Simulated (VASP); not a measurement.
# CrO2 (P6/mmm) in VASP: single point with PBE

Aim: the single point of CrO2 with PBE.

All numbers are computed with VASP 6.6.1; they aren't measurements. Logs are shortened: lines on timing, memory, paths and dates and some standing lists are left out, and cuts for length are marked.

## 1. The cell of the first run

Symmetry: P6/mmm, No. 191, hexagonal system. The conventional cell has a = 3.485 Å, b = 3.485 Å, c = 2.653 Å, α = 90.00°, β = 90.00°, γ = 120.00°. Cr (site symmetry 6/mmm) has 12 O at 2.41 Å and 2 Cr at 2.65 Å within 3.2 Å. O (site symmetry -6m2) has 5 O at 2.01 to 2.65 Å and 6 Cr at 2.41 Å within 2.7 Å.

The cell was generated, and may not be a known phase.

## 2. Single point, PBE, collinear spin, ferrimagnetic start

The input, INCAR:

```
SYSTEM = CrO2
  ALGO = Normal
  EDIFF = 1E-6
  ENCUT = 520
  GGA = PE
  ISIF = 2
  ISMEAR = 0
  ISPIN = 2
  LASPH = .TRUE.
  LCHARG = .FALSE.
  LMAXMIX = 4
  LORBIT = 11
  LREAL = .FALSE.
  LWAVE = .FALSE.
  MAGMOM = 3.33 -0.29 -0.29
  NBANDS = 23
  NELM = 150
  PREC = Accurate
  SIGMA = 0.1
```

The input, KPOINTS:

```
k-points
0
G
  18 18 18
  0 0 0
```

The input, POSCAR:

```
CrO2
1.0
    3.4846976871      0.0000000000      0.0000000000
   -1.7423488436      3.0178367215      0.0000000000
    0.0000000000      0.0000000000      2.6534686392
Cr O
1 2
Direct
    0.0000000000      0.0000000000      0.0000000000
    0.3333333333      0.6666666667      0.5000000000
    0.6666666667      0.3333333333      0.5000000000
```

Potentials or basis: VASP PAW PBE potentials, release 64 (Cr_pv, O).

Launch:

```sh
$ cat potpaw_PBE.64/Cr_pv/POTCAR potpaw_PBE.64/O/POTCAR > POTCAR
$ mpirun -np 1 vasp_std > vasp.out
```

OUTCAR:

```text
SYSTEM = CrO2
   EDIFF = 1E-6
   ENCUT = 520
   GGA = PE
   ISIF = 2
   ISMEAR = 0
   ISPIN = 2
   LASPH = .TRUE.
   LORBIT = 11
   LREAL = .FALSE.
   NELM = 150
   PREC = Accurate

 ion  position               nearest neighbor table
   1  0.000  0.000  0.000-   2 2.41   3 2.41   2 2.41   3 2.41   2 2.41   2 2.41   3 2.41   3 2.41
                             3 2.41   3 2.41   2 2.41   2 2.41
   2  0.333  0.667  0.500-   1 2.41   1 2.41   1 2.41   1 2.41   1 2.41   1 2.41
   3  0.667  0.333  0.500-   1 2.41   1 2.41   1 2.41   1 2.41   1 2.41   1 2.41

  LATTYP: Found a hexagonal cell.
 ALAT       =     3.4846976871
 C/A-ratio  =     0.7614630816

  Lattice vectors:

 A1 = (   3.4846976871,   0.0000000000,   0.0000000000)
 A2 = (  -1.7423488436,   3.0178367215,   0.0000000000)
 A3 = (   0.0000000000,   0.0000000000,   2.6534686392)

Analysis of symmetry for initial positions (statically):
=====================================================================
 Subroutine PRICEL returns:
 Original cell was already a primitive cell.

 Routine SETGRP: Setting up the symmetry group for a
 hexagonal supercell.

 Subroutine GETGRP returns: Found 24 space group operations
 (whereof 24 operations were pure point group operations)
 out of a pool of 24 trial point group operations.

The static configuration has the point symmetry D_6h.

Analysis of symmetry for dynamics (positions and initial velocities):
=====================================================================
 Subroutine PRICEL returns:
 Original cell was already a primitive cell.

 Routine SETGRP: Setting up the symmetry group for a
 hexagonal supercell.

 Subroutine GETGRP returns: Found 24 space group operations
 (whereof 24 operations were pure point group operations)
 out of a pool of 24 trial point group operations.

The dynamic configuration has the point symmetry D_6h.

Analysis of structural, dynamic, and magnetic symmetry:
=====================================================================
 Subroutine PRICEL returns:
 Original cell was already a primitive cell.

 Routine SETGRP: Setting up the symmetry group for a
 hexagonal supercell.

 Subroutine GETGRP returns: Found 24 space group operations
 (whereof 24 operations were pure point group operations)
 out of a pool of 24 trial point group operations.

The overall configuration has the point symmetry D_6h.

 Subroutine INISYM returns: Found 24 space group operations
 (whereof 24 operations are pure point group operations),
[... 122 lines left out ...]
   LORBIT       =     11    0 simple, 1 ext, 2 COOP (PROOUT), +10 PAW based schemes
   GGA     = PE    functional components
   LHFCALC =     F    Hartree Fock is set to
   AEXX    =    0.0000 exact exchange contribution
   IVDW    =     0    specifies the selected vdW correction
   LEPSILON=     F    determine dielectric tensor
   LRPA    =     F    only Hartree local field effects (RPA)
 spin polarized calculation
 Gauss-broadening in eV      SIGMA  =   0.10
  energy-cutoff  :      520.00
  volume of cell :       27.90
 maximum number of plane-waves:       784
 NGX is ok and might be reduce to    28

 number of electron      23.9999992 magnetization       2.6981229

 Free energy of the ion-electron system (eV)
  ---------------------------------------------------
  ext. energy  EPLUGINS =         0.00000000
  ---------------------------------------------------
  free energy    TOTEN  =       -18.95654629 eV

  energy without entropy =      -18.94413898  energy(sigma->0) =      -18.95034263

 E-fermi :   6.8679     XC(G=0): -12.4045

 val. band max:        6.8671678367   @ k =   0.5000  -0.0000   0.4444
 cond. band min:       6.8686967503   @ k =   0.1667   0.1667   0.0000
 fundamental gap:      0.0015289136
 Fermi energy:         6.8679278269

 spin component 1

 k-point     1 :       0.0000    0.0000    0.0000
  band No.  band energies     occupation
      1     -37.7448      1.00000
      2     -37.7448      1.00000
      3     -37.6726      1.00000
      4     -13.8210      1.00000
      5      -8.4169      1.00000
      6       0.7483      1.00000
[... 613 lines left out ...]
     22      26.1227      0.00000
     23      26.5678      0.00000

 [... further k-points ...]

 spin component 2

 k-point     1 :       0.0000    0.0000    0.0000
  band No.  band energies     occupation
      1     -34.4613      1.00000
      2     -34.4613      1.00000
      3     -34.2339      1.00000
      4     -14.2436      1.00000
      5      -9.0303      1.00000
      6       0.6525      1.00000
[... 613 lines left out ...]
     22      26.6596      0.00000
     23      27.0627      0.00000

 [... further k-points ...]

------------------------ aborting loop because EDIFF is reached ----------------------------------------

  FORCE on cell =-STRESS in cart. coord.  units (eV):
  Direction    XX          YY          ZZ          XY          YZ          ZX
  --------------------------------------------------------------------------------------
  -------------------------------------------------------------------------------------
  Total       -0.0051418     -0.0051418      0.0266247      0.0000000     -0.0000000      0.0000000
  in kB       -0.2952217     -0.2952217      1.5286925      0.0000000     -0.0000000      0.0000000
  external PRESSURE =       0.3127497 kB  Pullay stress =       0.0000000 kB

 VOLUME and BASIS-vectors are now :
 -----------------------------------------------------------------------------
  energy-cutoff  :      520.00
  volume of cell :       27.90
      direct lattice vectors                 reciprocal lattice vectors
     3.484697687  0.000000000  0.000000000     0.286968940  0.165681595  0.000000000
    -1.742348844  3.017836722  0.000000000     0.000000000  0.331363189  0.000000000
     0.000000000  0.000000000  2.653468639     0.000000000  0.000000000  0.376865204

 POSITION                                       TOTAL-FORCE (eV/Angst)
 -----------------------------------------------------------------------------------
      0.00000      0.00000      0.00000        -0.000000     -0.000000      0.000000
     -0.00000      2.01189      1.32673        -0.000000      0.000000      0.000000
      1.74235      1.00595      1.32673         0.000000     -0.000000      0.000000
 -----------------------------------------------------------------------------------
    total drift:                               -0.000000      0.000000     -0.000000

  FREE ENERGIE OF THE ION-ELECTRON SYSTEM (eV)
  ---------------------------------------------------
  free  energy   TOTEN  =       -18.9565462868 eV

  energy  without entropy=      -18.9441389765  energy(sigma->0) =      -18.95034263

 total charge

# of ion       s       p       d       tot
------------------------------------------
    1        0.182   6.151   3.968  10.301
    2        1.630   3.201   0.000   4.831
    3        1.630   3.201   0.000   4.831
--------------------------------------------------
tot          3.443  12.553   3.968  19.964

 magnetization (x)

# of ion       s       p       d       tot
------------------------------------------
    1        0.033   0.029   3.145   3.207
    2        0.003  -0.303   0.000  -0.300
    3        0.003  -0.303   0.000  -0.300
--------------------------------------------------
tot          0.040  -0.577   3.145   2.608
```

stdout:

```text
POSCAR found type information on POSCAR CrO
 POSCAR found :  2 types and       3 ions
 scaLAPACK will be used
 LDA part: xc-table for (Slater+PW92), standard interpolation
 POSCAR, INCAR and KPOINTS ok, starting setup
 FFT: planning ... GRIDC
 FFT: planning ... GRID_SOFT
 FFT: planning ... GRID
 WAVECAR not read
 entering main loop
```

It took 12 min on 1 thread of Intel Xeon 8481C, shared host; peak memory 0.44 GiB.

Results:

| Property | Result |
| --- | --- |
| Free energy | -18.9565 eV |
| Pressure | 0.0 GPa |
| Net moment | 2.70 μB per cell |
| Site moments | Cr +3.21; O -0.30 μB |
| Valence electrons inside the program's atomic spheres | Cr 10.30; O 4.83 |

Stress tensor (GPa, compression positive):
```
-0.03  0.00  0.00
 0.00 -0.03  0.00
 0.00  0.00  0.15
```

Caveat: a cell with one magnetic atom can't hold antiferromagnetic order, which such compounds often take; semilocal functionals often make such compounds metallic where correlation or magnetic order opens a gap, which also shifts bond lengths.
